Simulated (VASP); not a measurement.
# Tb2GeO (P4/mmm) in VASP: a series of runs

The runs below take Tb2GeO through single point, with PBE.

All numbers are computed with VASP 6.6.1; they aren't measurements. Logs are shortened: lines on timing, memory, paths and dates and some standing lists are left out, and cuts for length are marked.

**1. The cell of the first run**

Symmetry: P4/mmm, No. 123, tetragonal system. Conventional cell: a = 4.684 Å, b = 4.684 Å, c = 3.896 Å, α = 90.00°, β = 90.00°, γ = 90.00°. Within 3.1 Å of Tb (site symmetry mmm) lie 2 O at 2.34 Å and 4 Ge at 3.05 Å. Ge (site symmetry 4/mmm) has 8 Tb at 3.05 Å and 8 O at 3.84 Å and 2 Ge at 3.90 Å within 4.0 Å. O (site symmetry 4/mmm) has 4 Tb at 2.34 Å within 3.1 Å.

The cell was generated, and may not be a known phase.

**2. Single point, PBE**

INCAR

```
SYSTEM = Tb2GeO
  ALGO = Normal
  EDIFF = 1E-6
  ENCUT = 600
  GGA = PE
  GGA_COMPAT = .False.
  ISIF = 2
  ISMEAR = 0
  LASPH = .True.
  LCHARG = .False.
  LMAXMIX = 6
  LREAL = .False.
  LWAVE = .False.
  NBANDS = 27
  NELM = 200
  PREC = Accurate
  SIGMA = 0.1
```

KPOINTS

```
k-points
0
Gamma
  8 8 10
  0 0 0
```

POSCAR

```
Tb2GeO
1.0
    4.6837987031      0.0000000000      0.0000000000
    0.0000000000      4.6837987031      0.0000000000
    0.0000000000      0.0000000000      3.8964590146
Tb Ge O
2 1 1
Direct
    0.5000000000      0.0000000000      0.5000000000
    0.0000000000      0.5000000000      0.5000000000
    0.5000000000      0.5000000000      0.0000000000
    0.0000000000      0.0000000000      0.5000000000
```

Potentials or basis: VASP PAW PBE potentials, release 64 (Tb_3, Ge_d, O), 4f in core.

Run with:

```
$ cat potpaw_PBE.64/Tb_3/POTCAR potpaw_PBE.64/Ge_d/POTCAR potpaw_PBE.64/O/POTCAR > POTCAR
$ mpirun -np 1 vasp_std > vasp.out
```

OUTCAR:

```text
SYSTEM = Tb2GeO
   EDIFF = 1E-6
   ENCUT = 600
   GGA = PE
   ISIF = 2
   ISMEAR = 0
   LASPH = .True.
   LREAL = .False.
   NELM = 200
   PREC = Accurate

 ion  position               nearest neighbor table
   1  0.500  0.000  0.500-   4 2.34   4 2.34   3 3.05   3 3.05   3 3.05   3 3.05   2 3.31   2 3.31
                             2 3.31   2 3.31
   2  0.000  0.500  0.500-   4 2.34   4 2.34   3 3.05   3 3.05   3 3.05   3 3.05   1 3.31   1 3.31
                             1 3.31   1 3.31
   3  0.500  0.500  0.000-   1 3.05   2 3.05   1 3.05   2 3.05   1 3.05   1 3.05   2 3.05   2 3.05

   4  0.000  0.000  0.500-   1 2.34   2 2.34   2 2.34   1 2.34

  LATTYP: Found a simple tetragonal cell.
 ALAT       =     4.6837987031
 C/A-ratio  =     0.8319014675

  Lattice vectors:

 A1 = (   4.6837987031,   0.0000000000,   0.0000000000)
 A2 = (   0.0000000000,   4.6837987031,   0.0000000000)
 A3 = (   0.0000000000,   0.0000000000,   3.8964590146)

Analysis of symmetry for initial positions (statically):
=====================================================================
 Subroutine PRICEL returns:
 Original cell was already a primitive cell.

 Routine SETGRP: Setting up the symmetry group for a
 simple tetragonal supercell.

 Subroutine GETGRP returns: Found 16 space group operations
 (whereof 16 operations were pure point group operations)
 out of a pool of 16 trial point group operations.

The static configuration has the point symmetry D_4h.

Analysis of symmetry for dynamics (positions and initial velocities):
=====================================================================
 Subroutine PRICEL returns:
 Original cell was already a primitive cell.

 Routine SETGRP: Setting up the symmetry group for a
 simple tetragonal supercell.

 Subroutine GETGRP returns: Found 16 space group operations
 (whereof 16 operations were pure point group operations)
 out of a pool of 16 trial point group operations.

The dynamic configuration has the point symmetry D_4h.

 Subroutine INISYM returns: Found 16 space group operations
 (whereof 16 operations are pure point group operations),
 and found     1 'primitive' translations

----------------------------------------------------------------------------------------

                                     Primitive cell

  volume of cell :      85.4804

  direct lattice vectors                    reciprocal lattice vectors
     4.683798703  0.000000000  0.000000000     0.213501917  0.000000000  0.000000000
     0.000000000  4.683798703  0.000000000     0.000000000  0.213501917  0.000000000
     0.000000000  0.000000000  3.896459015     0.000000000  0.000000000  0.256643274

  length of vectors
     4.683798703  4.683798703  3.896459015     0.213501917  0.213501917  0.256643274

  position of ions in fractional coordinates (direct lattice)
     0.500000000  0.000000000  0.500000000
     0.000000000  0.500000000  0.500000000
     0.500000000  0.500000000  0.000000000
     0.000000000  0.000000000  0.500000000

  ion indices of the primitive-cell ions
   primitive index   ion index
                 1           1
                 2           2
                 3           3
                 4           4

----------------------------------------------------------------------------------------

 KPOINTS: k-points

Automatic generation of k-mesh.
 Grid dimensions read from file:
 generate k-points for:    8    8   10

 Generating k-lattice:

  Cartesian coordinates                     Fractional coordinates (reciprocal lattice)
     0.026687740  0.000000000  0.000000000     0.125000000  0.000000000  0.000000000
     0.000000000  0.026687740  0.000000000     0.000000000  0.125000000  0.000000000
     0.000000000  0.000000000  0.025664327     0.000000000  0.000000000  0.100000000

  Length of vectors
     0.026687740  0.026687740  0.025664327

  Shift w.r.t. Gamma in fractional coordinates (k-lattice)
     0.000000000  0.000000000  0.000000000

 Subroutine IBZKPT returns following result:
 ===========================================

 Found     90 irreducible k-points:

 Following reciprocal coordinates:
            Coordinates               Weight
  0.000000  0.000000  0.000000      1.000000
  0.125000  0.000000  0.000000      4.000000
  0.250000  0.000000  0.000000      4.000000
  0.375000  0.000000  0.000000      4.000000
  0.500000  0.000000  0.000000      2.000000
  0.125000  0.125000  0.000000      4.000000
[... 16 lines left out ...]
  0.375000  0.125000  0.100000     16.000000
  0.500000  0.125000  0.100000      8.000000
 [... further k-points ...]
   k-points           NKPTS =     90   k-points in BZ     NKDIM =     90   number of bands    NBANDS=     27
   number of dos      NEDOS =    301   number of ions     NIONS =      4
   total plane-waves  NPLWV =  51200
   dimension x,y,z NGX =    40 NGY =   40 NGZ =   32
   dimension x,y,z NGXF=    80 NGYF=   80 NGZF=   64
   ions per type =               2   1   1
   NGX,Y,Z   is equivalent  to a cutoff of  14.20, 14.20, 13.65 a.u.
   NGXF,Y,Z  is equivalent  to a cutoff of  28.40, 28.40, 27.31 a.u.
 SYSTEM =  Tb2GeO
   PREC   = accura    normal or accurate (medium, high low for compatibility)
   ISTART =      0    job   : 0-new  1-cont  2-samecut
   ICHARG =      2    charge: 1-file 2-atom 10-const
   ISPIN  =      1    spin polarized calculation?
   LNONCOLLINEAR =      F non collinear calculations
   LSORBIT =      F    spin-orbit coupling
   LASPH  =      T    aspherical Exc in radial PAW
   ENCUT  =  600.0 eV  44.10 Ry    6.64 a.u.   9.35  9.35  7.78*2*pi/ulx,y,z
   NELM   =    200;   NELMIN=  2; NELMDL= -5     # of ELM steps
   EDIFF  = 0.1E-05   stopping-criterion for ELM
   LREAL  =      F    real-space projection
   EDIFFG = 0.1E-04   stopping-criterion for IOM
   NSW    =      0    number of steps for IOM
   IBRION =     -1    ionic relax: 0-MD 1-quasi-New 2-CG
   NFREE  =      0    steps in history (QN), initial steepest desc. (CG)
   ISIF   =      2    stress and relaxation
   ISYM   =      2    0-nonsym 1-usesym 2-fastsym
   POTIM  = 0.5000    time-step for ionic-motion
   TEBEG  =    0.0;   TEEND  =   0.0 temperature during run
   PSTRESS=    0.0 pullay stress
   NELECT =      38.0000    total number of electrons
   NUPDOWN=      -1.0000    fix difference up-down
   EMIN   =  10.00;   EMAX   =-10.00  energy-range for DOS
   EFERMI =   0.00;   METHOD = LEGACY
   ISMEAR =     0;   SIGMA  =   0.10  broadening in eV -4-tet -1-fermi 0-gaus
   EFERMI_NEDOS =   21; number of points for ismear=-14 and -15
   IALGO  =     38    algorithm
   IMIX   =      4    mixing-type and parameters
     AMIX     =   0.40;   BMIX     =  1.00
     AMIX_MAG =   1.60;   BMIX_MAG =  1.00
  volume/ion in A,a.u.               =      21.37       144.21
  Fermi-wavevector in a.u.,A,eV,Ry     =   1.249436  2.361091 21.239907  1.561089
  Thomas-Fermi vector in A             =   2.383476
   LORBIT       =      0    0 simple, 1 ext, 2 COOP (PROOUT), +10 PAW based schemes
   GGA     = PE    functional components
   LHFCALC =     F    Hartree Fock is set to
   AEXX    =    0.0000 exact exchange contribution
   IVDW    =     0    specifies the selected vdW correction
   LEPSILON=     F    determine dielectric tensor
   LRPA    =     F    only Hartree local field effects (RPA)
 non-spin polarized calculation
 Gauss-broadening in eV      SIGMA  =   0.10
  energy-cutoff  :      600.00
  volume of cell :       85.48
 maximum number of plane-waves:      2878
 NGX is ok and might be reduce to    40

 number of electron      38.0000005 magnetization

 Free energy of the ion-electron system (eV)
  ---------------------------------------------------
  ext. energy  EPLUGINS =         0.00000000
  ---------------------------------------------------
  free energy    TOTEN  =       -25.83670432 eV

  energy without entropy =      -25.83448774  energy(sigma->0) =      -25.83559603

 E-fermi :   3.8286     XC(G=0): -10.3149

 val. band max:        3.8273514873   @ k =   0.0000   0.0000   0.4000
 cond. band min:       3.8619666883   @ k =   0.0000   0.0000   0.5000
 fundamental gap:      0.0346152010
 Fermi energy:         3.8285652331

 k-point     1 :       0.0000    0.0000    0.0000
  band No.  band energies     occupation
      1     -19.3270      2.00000
      2     -19.3270      2.00000
      3     -19.3227      2.00000
      4     -19.2912      2.00000
      5     -19.2784      2.00000
      6     -18.9855      2.00000
[... 19 lines left out ...]
     26       8.7448      0.00000
     27       8.7448      0.00000

 k-point     2 :       0.1250    0.0000    0.0000
  band No.  band energies     occupation
      1     -19.3314      2.00000
      2     -19.3270      2.00000
      3     -19.3243      2.00000
      4     -19.2942      2.00000
      5     -19.2792      2.00000
      6     -18.9849      2.00000
[... 19 lines left out ...]
     26       8.5936      0.00000
     27       9.0043      0.00000

 k-point     3 :       0.2500    0.0000    0.0000
  band No.  band energies     occupation
      1     -19.3419      2.00000
      2     -19.3290      2.00000
      3     -19.3269      2.00000
      4     -19.2993      2.00000
      5     -19.2810      2.00000
      6     -18.9847      2.00000
[... 19 lines left out ...]
     26       8.2701      0.00000
     27       9.2297      0.00000

 k-point     4 :       0.3750    0.0000    0.0000
  band No.  band energies     occupation
      1     -19.3520      2.00000
      2     -19.3339      2.00000
      3     -19.3269      2.00000
      4     -19.3018      2.00000
      5     -19.2825      2.00000
      6     -18.9867      2.00000
[... 19 lines left out ...]
     26       8.2285      0.00000
     27       8.8810      0.00000

 k-point     5 :       0.5000    0.0000    0.0000
  band No.  band energies     occupation
      1     -19.3561      2.00000
      2     -19.3356      2.00000
      3     -19.3269      2.00000
      4     -19.3024      2.00000
      5     -19.2830      2.00000
      6     -18.9888      2.00000
[... 19 lines left out ...]
     26       7.9658      0.00000
     27       8.4889      0.00000

 k-point     6 :       0.1250    0.1250    0.0000
  band No.  band energies     occupation
      1     -19.3317      2.00000
      2     -19.3311      2.00000
      3     -19.3260      2.00000
      4     -19.2964      2.00000
      5     -19.2809      2.00000
      6     -19.0498      2.00000
[... 444 lines left out ...]
      1     -19.3432      2.00000
      2     -19.3401      2.00000
      3     -19.3234      2.00000
      4     -19.2967      2.00000
      5     -19.2804      2.00000
      6     -19.0393      2.00000
[... 19 lines left out ...]
     26       8.6431      0.00000
     27       9.0775      0.00000

 k-point    22 :       0.2500    0.1250    0.1000
  band No.  band energies     occupation
      1     -19.3503      2.00000
      2     -19.3402      2.00000
      3     -19.3267      2.00000
      4     -19.2996      2.00000
      5     -19.2842      2.00000
      6     -19.0938      2.00000
[... 19 lines left out ...]
     26       8.7794      0.00000
     27       9.4060      0.00000

 k-point    23 :       0.3750    0.1250    0.1000
  band No.  band energies     occupation
      1     -19.3542      2.00000
      2     -19.3396      2.00000
      3     -19.3317      2.00000
      4     -19.3024      2.00000
      5     -19.2895      2.00000
      6     -19.1285      2.00000
[... 19 lines left out ...]
     26       8.8322      0.00000
     27       9.1012      0.00000

 k-point    24 :       0.5000    0.1250    0.1000
  band No.  band energies     occupation
      1     -19.3545      2.00000
      2     -19.3393      2.00000
      3     -19.3339      2.00000
      4     -19.3032      2.00000
      5     -19.2930      2.00000
      6     -19.1417      2.00000
[... 19 lines left out ...]
     26       8.3439      0.00000
     27       9.1756      0.00000

 [... further k-points ...]

------------------------ aborting loop because EDIFF is reached ----------------------------------------

  FORCE on cell =-STRESS in cart. coord.  units (eV):
  Direction    XX          YY          ZZ          XY          YZ          ZX
  --------------------------------------------------------------------------------------
  -------------------------------------------------------------------------------------
  Total        0.2814926      0.2814926      0.1136623      0.0000000      0.0000000      0.0000000
  in kB        5.2760764      5.2760764      2.1303963      0.0000000      0.0000000      0.0000000
  external PRESSURE =       4.2275163 kB  Pullay stress =       0.0000000 kB

 VOLUME and BASIS-vectors are now :
 -----------------------------------------------------------------------------
  energy-cutoff  :      600.00
  volume of cell :       85.48
      direct lattice vectors                 reciprocal lattice vectors
     4.683798703  0.000000000  0.000000000     0.213501917  0.000000000  0.000000000
     0.000000000  4.683798703  0.000000000     0.000000000  0.213501917  0.000000000
     0.000000000  0.000000000  3.896459015     0.000000000  0.000000000  0.256643274

 POSITION                                       TOTAL-FORCE (eV/Angst)
 -----------------------------------------------------------------------------------
      2.34190      0.00000      1.94823         0.000000      0.000000      0.000000
      0.00000      2.34190      1.94823         0.000000      0.000000      0.000000
      2.34190      2.34190      0.00000         0.000000      0.000000      0.000000
      0.00000      0.00000      1.94823         0.000000      0.000000      0.000000
 -----------------------------------------------------------------------------------
    total drift:                               -0.000000     -0.000000     -0.000000

  FREE ENERGIE OF THE ION-ELECTRON SYSTEM (eV)
  ---------------------------------------------------
  free  energy   TOTEN  =       -25.8367043183 eV

  energy  without entropy=      -25.8344877381  energy(sigma->0) =      -25.83559603
```

Wall time 88 s (1 thread of Intel Xeon 6975P-C (Granite Rapids), shared host); peak memory 0.4 GiB.

Results:

* Free energy: -25.8367 eV
* Pressure: 0.4 GPa
* Band gap on the k mesh: zero (bands 19 and 20 overlap by 0.69 eV)

Stress tensor (GPa, compression positive):
```
0.53 0.00 0.00
0.00 0.53 0.00
0.00 0.00 0.21
```

Caveat: spin-orbit coupling is left out, which moves the levels of the heavy elements; the 4f electrons are frozen in the core, so they carry no moment and show no levels; the run has no spin polarisation.

**3. Single point, PBE**

INCAR

```
ALGO     = Normal         # electronic algorithm
EDIFF    = 1E-6           # SCF threshold, eV
ENCUT    = 600            # plane-wave cutoff, eV
GGA      = PE             # functional
GGA_COMPAT= False        
ISIF     = 2              # what is computed and relaxed
ISMEAR   = 0              # smearing method
LASPH    = True           # aspherical terms in the spheres
LCHARG   = False          # write CHGCAR
LMAXMIX  = 6              # l up to which the mixer works
LREAL    = False          # projectors in reciprocal space
LWAVE    = False          # write WAVECAR
NBANDS   = 27             # bands
NELM     = 200            # most SCF steps
PREC     = Accurate       # precision mode
SIGMA    = 0.1            # smearing width, eV
```

KPOINTS

```
k-points
0
Gamma
  8 8 10
```

POSCAR is that of step 2.

Potentials or basis: VASP PAW PBE potentials, release 64 (Tb_3, Ge_d, O), 4f in core.

Run with:

```
$ cat potpaw_PBE.64/Tb_3/POTCAR potpaw_PBE.64/Ge_d/POTCAR potpaw_PBE.64/O/POTCAR > POTCAR
$ mpirun -np 1 vasp_std > vasp.out
```

It took 92 s on 1 thread of Intel Xeon 6975P-C (Granite Rapids), shared host; peak memory 0.4 GiB.

The run converged. Its results:

```yaml
Free_energy: -25.8367 eV
Pressure: 0.4 GPa
Band_gap_on_the_k_mesh: zero (bands 19 and 20 overlap by 0.69 eV)
```

Stress tensor (GPa, compression positive):
```
0.53 0.00 0.00
0.00 0.53 0.00
0.00 0.00 0.21
```

Levels at points of the mesh, in eV from the Fermi level:
```tsv
k point	band 15	band 16	band 17	band 18	band 19	band 20	band 21	band 22	band 23	band 24
(0.00, 0.00, 0.00)	-3.01	-2.73	-0.75	-0.30	0.50	0.50	0.93	1.74	2.05	2.05
(0.50, 0.00, 0.00)	-3.31	-3.05	-2.79	-0.30	-0.08	0.44	2.18	2.84	3.00	3.63
(0.50, 0.50, 0.00)	-5.36	-3.38	-2.59	-2.59	-1.12	1.34	1.34	3.30	4.25	5.08
(0.00, 0.00, 0.50)	-3.20	-2.92	-2.92	-1.89	-1.89	0.03	3.27	3.27	4.52	5.07
(0.50, 0.00, 0.50)	-3.99	-3.23	-2.77	-1.38	-0.10	1.65	2.01	2.24	3.54	4.22
(0.50, 0.50, 0.50)	-5.17	-4.28	-1.16	-0.28	-0.28	0.84	0.84	2.40	3.77	4.73
```

Caveat: spin-orbit coupling is left out, which moves the levels of the heavy elements; the 4f electrons are frozen in the core, so they carry no moment and show no levels; the run has no spin polarisation. Spin polarisation is off, so any magnetic state and its effect on volume and gap are missing.

The gap in the log of VASP goes by the Fermi energy; the results here count the filled bands.